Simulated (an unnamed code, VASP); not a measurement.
Cd3SeS2: VASP beside the unnamed code

```
CELL_PARAMETERS angstrom
-2.13057 2.13057 9.01544
2.13057 -2.13057 9.01544
2.13057 2.13057 -9.01544
ATOMIC_POSITIONS crystal
Cd 0.83905 0.83905 0.00000
Cd 0.50000 0.50000 0.00000
Cd 0.16095 0.16095 0.00000
Se 0.25000 0.75000 0.50000
S 0.58037 0.08037 0.50000
S 0.91963 0.41963 0.50000
```

Alike in both runs: functional PBE; k mesh 6 × 6 × 6; occupations gaussian, width 0.1 eV; no spin polarisation.

The unnamed code relaxed the structure, and its values are those at the end. VASP's run is a single point on that final structure, the one shown.

|  | VASP | unnamed code |
| --- | --- | --- |
| version | VASP 6.6.1 | unnamed code |
| potentials or method | VASP PAW PBE potentials, release 64 (Cd, Se, S) | scalar-relativistic, plane waves, PAW |
| plane-wave cutoff (eV) | 520 | 420 |
| valence electrons in the cell | 54 | 88 |

The unnamed code gave:

| Property | Result |
| --- | --- |
| gap on the k mesh at the Fermi level (eV) | 0.79 |
| least direct gap on the mesh (eV) | 0.79 |
| pressure (GPa) | -0.1 |
| rms of the force components (eV/Å) | 0.007 |

Question: Estimate VASP's values.

Answer: gap on the k mesh at the Fermi level (eV): 0.79; least direct gap on the mesh (eV): 0.79; pressure (GPa): 0.1; rms of the force components (eV/Å): 0.007.

VASP's potentials hold 54 valence electrons a cell and the unnamed code's 88, so a difference there can come from the potentials and not from the codes.

How long it took:

|  | VASP | unnamed code |
| --- | --- | --- |
| wall time | not given | 47 s |
| run on | 1 core | 1 thread |
| processor | Intel Xeon 6975P-C (Granite Rapids) | Intel Xeon Gold 6455B (Sapphire Rapids) |
| launch command | `mpirun -np 1 vasp_std > vasp.out` | `dft run input.yaml --threads 1 --pin off --max-ram 2560MiB --backend cpu --events-out ev --progress --plain --runs-dir out` |

Each run was timed once on a host shared with other jobs, which can slow it. The unnamed code's time covers its whole relaxation, of 4 steps. The unnamed code was a development build.
